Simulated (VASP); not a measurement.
# Si4H26C5O5 in VASP: a series of runs, part 2 of 3

VASP 6.6.1. Earlier steps stand in the parts before.

## (3) Single point, PBE+D3(BJ)

INCAR

```
PREC = Accurate ; ENCUT = 520
EDIFF = 1E-6 ; ISMEAR = -1
SIGMA = 0.02 ; LREAL = Auto
LASPH = T ; NELM = 100
ALGO = Normal ; ISIF = 2
LWAVE = F ; LCHARG = F
GGA = PE ; IVDW = 12
NBANDS = 72
```

KPOINTS

```
Automatic mesh
0
Gamma
  1 1 1
```

POSCAR

```
Si4H26C5O5
1.0
    8.7633810000      0.0000000000      0.0000000000
    0.0000000000      8.7633810000      0.0000000000
    0.0000000000      0.0000000000      8.7633810000
Si H O C
4 26 5 5
Direct
    0.5128842395      0.5495824043      0.3285261704
    0.6596883098      0.2851296777      0.7126701441
    0.9665447617      0.6461775427      0.0440925711
    0.8550923439      0.2112540810      0.2617026465
    0.6687373287      0.5090386918      0.3875102543
    0.4305415912      0.4077535828      0.3340491529
    0.4320364480      0.6808102946      0.4053572474
    0.5366878377      0.5976802789      0.1645940077
    0.7846058502      0.3937863708      0.6637849022
    0.5593160904      0.3767267451      0.8248642847
    0.5570566885      0.1963853905      0.6087376550
    0.7321146941      0.1619238054      0.7904483441
    1.0166738157      0.5531084407     -0.0826963931
    0.8467051701      0.5848085345      0.1354500050
    1.0960153393      0.6828985297      0.1436431898
    0.8852405253      0.7813765030     -0.0235753758
    0.8224679493      0.3485070431      0.1511174740
    0.9958142867      0.2020681287      0.3441365838
    0.7326738390      0.1908966414      0.3736229202
    0.8404632869      0.0580255497      0.1660774534
   -0.0301139480      0.7126473218      0.5308681661
   -0.0821144259      0.5372013382      0.6333628539
    0.5354097922      0.7464242397      0.6932712386
    0.3968901957      0.7769718103      0.8522737971
    0.2348636902      0.0724492065      0.4255549314
    0.1785612197     -0.1367508728      0.4126717759
    0.4124093201      0.1272225868      0.2307328644
    0.5525835291      0.1078807369      0.0676108913
    0.2802000735      0.4248816752      0.8288581770
    0.2284734625      0.2281425400      0.7723046619
    0.1499078951      0.5745499368      0.5896468498
    0.4714732818      0.9635322257      0.7439594376
    0.0958534155     -0.0070748950      0.5905939728
    0.4920931773     -0.0906841777      0.1690443449
    0.3194200960      0.2608468124      0.9872901794
    0.0128945666      0.6086577772      0.5896126164
    0.4724318160      0.8288809992      0.7622172310
    0.1776483300     -0.0250588215      0.4715873930
    0.4878140069      0.0471507515      0.1608169267
    0.2801430179      0.3043802386      0.8613114048
```

Potentials or basis: VASP PAW PBE potentials, release 64 (Si, H, O, C).

Launch:

```
cat potpaw_PBE.64/Si/POTCAR potpaw_PBE.64/H/POTCAR potpaw_PBE.64/O/POTCAR potpaw_PBE.64/C/POTCAR > POTCAR
mpirun -np 1 vasp_gam > vasp.out
```

OUTCAR:

```text
PREC = Accurate
   ENCUT = 520
   EDIFF = 1E-6
   ISMEAR = -1
   LREAL = Auto
   LASPH = T
   NELM = 100
   ISIF = 2
   GGA = PE
   IVDW = 12
 IVDW          = 12

 ion  position               nearest neighbor table
   1  0.513  0.550  0.329-   6 1.44   5 1.50   7 1.51   8 1.51
   2  0.660  0.285  0.713-  12 1.43  11 1.50   9 1.51  10 1.54
   3  0.967  0.646  0.044-  14 1.43  13 1.45  15 1.47  16 1.50
   4  0.855  0.211  0.262-  18 1.43  19 1.46  17 1.57  20 1.59
   5  0.669  0.509  0.388-   1 1.50
[... 350 lines left out ...]
  Total      -1.66721     3.33079    -2.74694     3.48601    -3.65973     0.94861
  in kB      -3.96903     7.92945    -6.53949     8.29897    -8.71253     2.25830
  external pressure =       -0.86 kB  Pullay stress =        0.00 kB

 VOLUME and BASIS-vectors are now :
 -----------------------------------------------------------------------------
  energy-cutoff  :      520.00
  volume of cell :      673.00
      direct lattice vectors                 reciprocal lattice vectors
     8.763381000  0.000000000  0.000000000     0.114111209  0.000000000  0.000000000
     0.000000000  8.763381000  0.000000000     0.000000000  0.114111209  0.000000000
     0.000000000  0.000000000  8.763381000     0.000000000  0.000000000  0.114111209

 POSITION                                       TOTAL-FORCE (eV/Angst)
 -----------------------------------------------------------------------------------
      4.49460      4.81620      2.87900         0.628809      1.025896     -0.754592
      5.78110      2.49870      6.24540        -0.896624      0.822013      0.383338
      8.47020      5.66270      0.38640        -0.253293      1.366486     -0.413171
      7.49350      1.85130      2.29340        -1.321805     -0.999385     -2.153480
      5.86040      4.46090      3.39590        -0.119670      0.330034      0.243728
      3.77300      3.57330      2.92740        -0.708165     -0.785335      0.099638
[... 32 lines left out ...]
      4.27490      0.41320      1.40930        -0.199929      1.109800     -0.903171
      2.45500      2.66740      7.54800        -0.745784     -0.426228     -0.119069
 -----------------------------------------------------------------------------------
    total drift:                                0.008312     -0.022186     -0.011874

  FREE ENERGIE OF THE ION-ELECTRON SYSTEM (eV)
  ---------------------------------------------------
  free  energy   TOTEN  =      -187.0959310826 eV

  energy  without entropy=     -187.0959310826  energy(sigma->0) =     -187.09593108
```

OSZICAR:

```text
N       E                     dE             d eps       ncg     rms          rms(c)
DAV:   1     0.583232285542E+03    0.58323E+03   -0.41599E+04   152   0.108E+03
DAV:   2    -0.112932987516E+03   -0.69617E+03   -0.66308E+03   192   0.230E+02
DAV:   3    -0.197340120373E+03   -0.84407E+02   -0.83774E+02   176   0.850E+01
DAV:   4    -0.199330580579E+03   -0.19905E+01   -0.19855E+01   176   0.146E+01
DAV:   5    -0.199394273365E+03   -0.63693E-01   -0.63685E-01   200   0.229E+00    0.248E+01
DAV:   6    -0.188855664772E+03    0.10539E+02   -0.18675E+01   160   0.147E+01    0.135E+01
DAV:   7    -0.186083743160E+03    0.27719E+01   -0.37633E+00   184   0.698E+00    0.559E+00
DAV:   8    -0.185599390592E+03    0.48435E+00   -0.16343E+00   168   0.373E+00    0.154E+00
DAV:   9    -0.185601215044E+03   -0.18245E-02   -0.14132E-01   192   0.132E+00    0.675E-01
DAV:  10    -0.185607026149E+03   -0.58111E-02   -0.23735E-02   160   0.612E-01    0.300E-01
DAV:  11    -0.185610085577E+03   -0.30594E-02   -0.72238E-03   160   0.327E-01    0.135E-01
DAV:  12    -0.185610190268E+03   -0.10469E-03   -0.19471E-03   160   0.213E-01    0.581E-02
DAV:  13    -0.185610127095E+03    0.63174E-04   -0.52927E-04   192   0.869E-02    0.384E-02
DAV:  14    -0.185610023234E+03    0.10386E-03   -0.12585E-04   160   0.568E-02    0.145E-02
DAV:  15    -0.185610004070E+03    0.19165E-04   -0.53337E-05   176   0.319E-02    0.957E-03
DAV:  16    -0.185610000620E+03    0.34502E-05   -0.18122E-05   176   0.182E-02    0.620E-03
DAV:  17    -0.185609999336E+03    0.12835E-05   -0.66401E-06   176   0.103E-02    0.198E-03
DAV:  18    -0.185609999227E+03    0.10861E-06   -0.10809E-06   136   0.424E-03
   1 F= -.18709593E+03 E0= -.18709593E+03  d E =-.127678E-10
```

Wall time 68 s (1 thread of AMD EPYC 9R45 (Zen 5), shared host); peak memory 0.64 GiB.

What came out:

```
Free energy                : -187.0959 eV
Pressure                   : -0.1 GPa
Largest force              : 4.521 eV/Å
Band gap on the k mesh     : 2.83 eV
Dispersion energy per atom : -0.037 eV
```

Forces on the atoms (eV/Å):
```
Si   0.629  1.026 -0.755
Si  -0.897  0.822  0.383
Si  -0.253  1.366 -0.413
Si  -1.322 -0.999 -2.153
H   -0.120  0.330  0.244
H   -0.708 -0.785  0.100
H    0.273 -0.413  0.124
H   -0.092 -0.210  0.298
H   -0.479 -0.332 -0.340
H    0.532 -0.339 -0.521
H    0.186  0.684 -0.409
H    0.726 -0.793  0.863
H    0.204 -0.689 -0.468
H   -0.739 -0.795  0.669
H    0.385  0.236  0.169
H    0.452  0.099  0.002
H    0.426 -0.923  0.918
H    1.064  0.383  0.365
H   -0.409  0.235  0.339
H    0.275  1.110  0.521
H    0.232  0.246  0.094
H    0.360 -0.306  0.389
H    0.608 -0.265 -0.521
H    0.259 -0.084 -0.052
H    0.851  0.751 -0.578
H    0.288  0.015 -0.060
H    0.428 -0.701 -0.066
H   -0.051 -0.037  0.417
H    0.230  0.647 -0.089
H    0.290 -0.162  0.228
O   -1.503  0.223  0.314
O    0.321  2.057 -0.553
O    1.965 -0.546 -2.644
O   -0.221 -0.326  0.509
O   -0.002 -0.097  0.033
C    1.080  0.010 -0.860
C   -1.269 -1.850  1.201
C   -3.052 -0.271  3.323
C   -0.200  1.110 -0.903
C   -0.746 -0.426 -0.119
```

Stress tensor (GPa, compression positive):
```
-0.40  0.83  0.23
 0.83  0.79 -0.87
 0.23 -0.87 -0.65
```

Levels at points of the mesh, in eV from the valence-band top:
| k point | band 42 | band 43 | band 44 | band 45 | band 46 | band 47 | band 48 | band 49 | band 50 | band 51 |
| --- | --- | --- | --- | --- | --- | --- | --- | --- | --- | --- |
| (0.00, 0.00, 0.00) | -0.56 | -0.33 | -0.20 | -0.11 | 0.00 | 2.83 | 2.93 | 3.38 | 3.47 | 3.71 |

Caveat: the k points lie up to 0.72 Å⁻¹ apart.

## (4) Single point, PBE+D3(BJ)

INCAR

```
SYSTEM = Si4H26C5O5
ALGO = Normal
EDIFF = 1E-7
ENCUT = 520
GGA = PE
ISIF = 2
ISMEAR = -1
IVDW = 12
LASPH = .TRUE.
LCHARG = .FALSE.
LREAL = Auto
LWAVE = .FALSE.
NBANDS = 72
NELM = 80
PREC = Accurate
SIGMA = 0.02
```

KPOINTS

```
k-points
0
G
  1 1 1
  0 0 0
```

POSCAR

```
Si4H26C5O5
1.0
    8.7633810000      0.0000000000      0.0000000000
    0.0000000000      8.7633810000      0.0000000000
    0.0000000000      0.0000000000      8.7633810000
Si H O C
4 26 5 5
Direct
    0.5097690035      0.5583803785      0.3434405054
    0.6539713382      0.2977503774      0.7064739054
    0.9674576513      0.6339105877      0.0399617454
    0.8706571128      0.2121555596      0.2514896933
    0.6736555218      0.5605713137      0.3790089693
    0.4796550555      0.3961484728      0.4162662790
    0.4068406931      0.6888665459      0.3834593064
    0.5284604196      0.5861550468      0.1748411943
    0.7936776913      0.3488950212      0.6173188179
    0.6016741712      0.4170194129      0.8054882014
    0.5221386586      0.2409001731      0.6088974107
    0.7079915845      0.1600637927      0.8093793936
    0.9828056089      0.4930973559     -0.0704864937
    0.8451190243      0.6139525373      0.1765300402
    1.1202982045      0.6914454592      0.0837119829
    0.8890518397      0.7483070746     -0.0540887130
    0.8778347079      0.3192945736      0.1335557589
    1.0160462041      0.1682912109      0.3406904253
    0.7505094210      0.2331177887      0.3682939267
    0.8258342300      0.0764887433      0.1735745599
   -0.0068694948      0.7286228911      0.6185169856
   -0.0393911893      0.5187153223      0.5993234803
    0.5147670745      0.7540925129      0.6768506356
    0.4577799368      0.7721220839      0.8782112748
    0.2966092653      0.0620080309      0.4955621580
    0.2133651384     -0.1419201105      0.4522683654
    0.4081187386      0.0915171895      0.2881308025
    0.5367220711      0.1420342217      0.1203530920
    0.2664610839      0.4600051053      0.8476408820
    0.2750194246      0.2603447231      0.7596611399
    0.1806608659      0.5900348279      0.6043671957
    0.4636338418      0.9608848457      0.7506349433
    0.0825594596      0.0010954676      0.5749949705
    0.5045427102     -0.0778694890      0.1766327403
    0.3123794344      0.2773130599      0.9851106554
    0.0434649595      0.6116018464      0.6017882824
    0.4738467950      0.8241910286      0.7619433641
    0.2020567176     -0.0250588215      0.4992023056
    0.4764142972      0.0546364468      0.1875531830
    0.2769250818      0.3325771184      0.8644608742
```

Potentials or basis: VASP PAW PBE potentials, release 64 (Si, H, O, C).

Launch:

```
cat potpaw_PBE.64/Si/POTCAR potpaw_PBE.64/H/POTCAR potpaw_PBE.64/O/POTCAR potpaw_PBE.64/C/POTCAR > POTCAR
mpirun -np 1 vasp_gam > vasp.out
```

OUTCAR:

```text
SYSTEM = Si4H26C5O5
   EDIFF = 1E-7
   ENCUT = 520
   GGA = PE
   ISIF = 2
   ISMEAR = -1
   IVDW = 12
   LASPH = .TRUE.
   LREAL = Auto
   NELM = 80
   PREC = Accurate
 IVDW          = 12

 ion  position               nearest neighbor table
   1  0.510  0.558  0.343-   5 1.47   7 1.50   8 1.51   6 1.58
   2  0.654  0.298  0.706-  10 1.43   9 1.52  11 1.52  12 1.58
   3  0.967  0.634  0.040-  16 1.47  15 1.48  13 1.57  14 1.62
   4  0.871  0.212  0.251-  17 1.40  20 1.43  19 1.48  18 1.54
   5  0.674  0.561  0.379-   1 1.47
   6  0.480  0.396  0.416-   1 1.58
   7  0.407  0.689  0.383-   1 1.50
   8  0.528  0.586  0.175-   1 1.51
   9  0.794  0.349  0.617-   2 1.52
  10  0.602  0.417  0.805-   2 1.43
[... 23 lines left out ...]
  34  0.505  0.922  0.177-  39 1.19
  35  0.312  0.277  0.985-  40 1.20
  36  0.043  0.612  0.602-  22 1.09  21 1.13  31 1.22
  37  0.474  0.824  0.762-  23 1.03  24 1.13  32 1.21
  38  0.202  0.975  0.499-  26 1.11  25 1.13  33 1.26
  39  0.476  0.055  0.188-  28 1.10  27 1.11  34 1.19
  40  0.277  0.333  0.864-  30 1.12  29 1.13  35 1.20

  LATTYP: Found a simple cubic cell.
 ALAT       =     8.7633810000

  Lattice vectors:

 A1 = (   8.7633810000,   0.0000000000,   0.0000000000)
 A2 = (   0.0000000000,   8.7633810000,   0.0000000000)
 A3 = (   0.0000000000,   0.0000000000,   8.7633810000)

Analysis of symmetry for initial positions (statically):
=====================================================================
 Subroutine PRICEL returns:
 Original cell was already a primitive cell.

 Routine SETGRP: Setting up the symmetry group for a
 simple cubic supercell.

 Subroutine GETGRP returns: Found  1 space group operations
 (whereof  1 operations were pure point group operations)
 out of a pool of 48 trial point group operations.

The static configuration has the point symmetry C_1 .

Analysis of symmetry for dynamics (positions and initial velocities):
=====================================================================
[... 186 lines left out ...]
   LORBIT       =      0    0 simple, 1 ext, 2 COOP (PROOUT), +10 PAW based schemes
   GGA     = PE    functional components
   LHFCALC =     F    Hartree Fock is set to
   AEXX    =    0.0000 exact exchange contribution
   IVDW    =    12    specifies the selected vdW correction
   LEPSILON=     F    determine dielectric tensor
   LRPA    =     F    only Hartree local field effects (RPA)
 non-spin polarized calculation
  energy-cutoff  :      520.00
  volume of cell :      673.00
 maximum number of plane-waves:      9019
 NGX is ok and might be reduce to    70
   NGX = 33   NGY = 33   NGZ = 33

 number of electron      91.9999997 magnetization

 Free energy of the ion-electron system (eV)
  ---------------------------------------------------
  ext. energy  EPLUGINS =         0.00000000
  ---------------------------------------------------
  free energy    TOTEN  =      -185.10093978 eV

  energy without entropy =     -185.10093978  energy(sigma->0) =     -185.10093978

 E-fermi :  -2.5312     XC(G=0):  -5.7232

 val. band max:       -3.0102387164   @ k =   0.0000   0.0000   0.0000
 cond. band min:      -0.0734346718   @ k =   0.0000   0.0000   0.0000
 fundamental gap:      2.9368040447
 Fermi energy:        -2.5311910492

 k-point     1 :       0.0000    0.0000    0.0000
  band No.  band energies     occupation
      1     -24.0060      2.00000
      2     -23.8953      2.00000
      3     -23.8604      2.00000
      4     -23.8534      2.00000
      5     -23.1165      2.00000
      6     -13.0047      2.00000
[... 50 lines left out ...]
     57       2.5066      0.00000
     58       2.6689      0.00000
 [bands above 58 left out]

------------------------ aborting loop because EDIFF is reached ----------------------------------------

 Edisp (eV)   -1.50436

 E8    (eV) :    -0.3918

  FORCE on cell =-STRESS in cart. coord.  units (eV):
  Direction    XX          YY          ZZ          XY          YZ          ZX
  --------------------------------------------------------------------------------------
  -------------------------------------------------------------------------------------
  Total      -4.56259     4.93162     0.33423    -0.20706     1.99019     1.29908
  in kB     -10.86194    11.74046     0.79568    -0.49293     4.73793     3.09266
  external pressure =        0.56 kB  Pullay stress =        0.00 kB

 VOLUME and BASIS-vectors are now :
 -----------------------------------------------------------------------------
  energy-cutoff  :      520.00
  volume of cell :      673.00
      direct lattice vectors                 reciprocal lattice vectors
     8.763381000  0.000000000  0.000000000     0.114111209  0.000000000  0.000000000
     0.000000000  8.763381000  0.000000000     0.000000000  0.114111209  0.000000000
     0.000000000  0.000000000  8.763381000     0.000000000  0.000000000  0.114111209

 POSITION                                       TOTAL-FORCE (eV/Angst)
 -----------------------------------------------------------------------------------
      4.46730      4.89330      3.00970         0.146174     -0.744799     -0.441471
      5.73100      2.60930      6.19110         0.822208     -2.133586     -0.084545
      8.47820      5.55520      0.35020        -1.360472     -0.835490      0.115033
      7.62990      1.85920      2.20390         0.718103     -1.479271      2.101351
      5.90350      4.91250      3.32140         0.458048      0.633889      0.655175
      4.20340      3.47160      3.64790        -0.431618      1.118595     -0.864628
[... 32 lines left out ...]
      4.17500      0.47880      1.64360         0.350901      1.655519      1.305237
      2.42680      2.91450      7.57560         0.724820      0.620718     -1.159789
 -----------------------------------------------------------------------------------
    total drift:                                0.004984      0.008806     -0.010641

  FREE ENERGIE OF THE ION-ELECTRON SYSTEM (eV)
  ---------------------------------------------------
  free  energy   TOTEN  =      -186.6053036776 eV

  energy  without entropy=     -186.6053036775  energy(sigma->0) =     -186.60530368
```

OSZICAR:

```text
N       E                     dE             d eps       ncg     rms          rms(c)
DAV:   1     0.595872695069E+03    0.59587E+03   -0.41512E+04   152   0.108E+03
DAV:   2    -0.110599248660E+03   -0.70647E+03   -0.67311E+03   192   0.230E+02
DAV:   3    -0.196766321041E+03   -0.86167E+02   -0.85504E+02   176   0.860E+01
[... 11 lines left out ...]
DAV:  15    -0.185100942907E+03    0.13098E-04   -0.54367E-05   184   0.329E-02    0.977E-03
DAV:  16    -0.185100940630E+03    0.22773E-05   -0.17037E-05   176   0.169E-02    0.531E-03
DAV:  17    -0.185100939936E+03    0.69392E-06   -0.41353E-06   184   0.924E-03    0.182E-03
DAV:  18    -0.185100939824E+03    0.11260E-06   -0.12611E-06   168   0.426E-03    0.134E-03
DAV:  19    -0.185100939776E+03    0.47979E-07   -0.13300E-07   136   0.141E-03
   1 F= -.18660530E+03 E0= -.18660530E+03  d E =-.395182E-10
```

stdout:

```text
POSCAR found type information on POSCAR SiH O C
 POSCAR found :  4 types and      40 ions
 scaLAPACK will be used
 LDA part: xc-table for (Slater+PW92), standard interpolation
 POSCAR, INCAR and KPOINTS ok, starting setup
 FFT: planning ... GRIDC
 FFT: planning ... GRID_SOFT
 FFT: planning ... GRID
 WAVECAR not read
 entering main loop
```

It took 71 s on 1 thread of AMD EPYC 9R45 (Zen 5), shared host; peak memory 0.65 GiB.

What came out:

| Quantity | Value |
| --- | --- |
| Free energy | -186.6053 eV |
| Pressure | 0.1 GPa |
| Largest force | 3.434 eV/Å |
| Band gap on the k mesh | 2.94 eV |
| Dispersion energy per atom | -0.038 eV |

Forces in eV/Å, atoms in the order of the input:
```
Si   0.146 -0.745 -0.441
Si   0.822 -2.134 -0.085
Si  -1.360 -0.835  0.115
Si   0.718 -1.479  2.101
H    0.458  0.634  0.655
H   -0.432  1.119 -0.865
H    0.228 -0.291  0.531
H   -0.425 -0.699 -0.003
H   -0.543 -0.039  0.146
H   -0.347  0.945  0.605
H    0.531  0.278  0.184
H   -0.366  0.976 -0.660
H   -0.073  0.721  0.948
H    1.370 -0.094 -1.023
H    0.111 -0.074  0.206
H   -0.023  0.440 -0.334
H    0.273  1.585 -1.013
H   -0.530  0.649 -0.618
H   -0.171  0.408  0.016
H   -0.309 -1.248 -0.622
H    0.212 -0.154 -0.301
H   -0.344 -0.663 -0.297
H    0.721 -1.749 -2.401
H   -0.218 -0.211 -0.313
H   -0.350 -0.468 -0.255
H    0.482  0.223 -0.408
H   -0.404  0.557 -0.301
H   -0.236  0.319 -0.401
H   -0.266 -0.430  0.071
H   -0.413  0.092 -0.075
O    0.272 -0.056 -0.213
O   -0.403  1.237 -0.639
O    2.166 -0.189 -1.410
O    0.313 -2.508 -0.737
O   -0.098 -0.346  1.258
C   -0.148  0.950  0.808
C   -0.179  0.643  3.368
C   -2.259  0.359  2.255
C    0.351  1.656  1.305
C    0.725  0.621 -1.160
```

Caveat: the k points lie up to 0.72 Å⁻¹ apart.

(Continued in part 3 of 3.)
